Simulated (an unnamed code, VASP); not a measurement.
SiNi2: VASP beside the unnamed code

```
Si Ni
1.0
     3.98563    0.00000    0.00000
    -1.99282    3.45166    0.00000
     0.00000    0.00000    5.00071
Si Ni
2 4
Direct
  0.33333 0.66667 0.75000
  0.66667 0.33333 0.25000
  0.00000 0.00000 0.00000
  0.00000 0.00000 0.50000
  0.33333 0.66667 0.25000
  0.66667 0.33333 0.75000
```

Change from the starting cell: strain +0.030 along x and y, +0.015 along z, atoms carried along.

Alike in both runs: task single point; functional r2SCAN; k mesh 12 × 12 × 10; occupations gaussian, width 0.15 eV; no spin polarisation.

```csv
,VASP,unnamed code
version,VASP 6.6.1,unnamed code
potentials or method,"VASP PAW PBE potentials, release 64 (Si, Ni)","scalar-relativistic, plane waves, PAW"
plane-wave cutoff (eV),520,500
valence electrons in the cell,48,80
```

VASP gave:

| Quantity | Value |
| --- | --- |
| gap on the k mesh at the Fermi level (eV) | none |
| pressure (GPa) | -14.1 |
| traceless stress, the component that is largest in VASP (GPa) | 3.69 |

Q: Estimate the unnamed code's values.

A: gap on the k mesh at the Fermi level (eV): none; pressure (GPa): -14.4; traceless stress, the component that is largest in VASP (GPa): 3.75.

VASP's potentials were made for PBE, not for r2SCAN. A gap of «none» marks a metal or a gap that the smearing closes. VASP's potentials hold 48 valence electrons a cell and the unnamed code's 80, so a difference there can come from the potentials and not from the codes.

Cost of the runs:

- unnamed code: 16 s of wall time on 2 threads of a virtual AMD Turin (Zen 5), started by `dft run input.yaml --threads 2 --pin off --max-ram 5120MiB --backend cpu --events-out ev --progress --plain --runs-dir out`.

Each run was timed once on a shared host, so it is rough. A run may also have computed things that aren't shown. The unnamed code was a development build. These times show the scale of the cost.
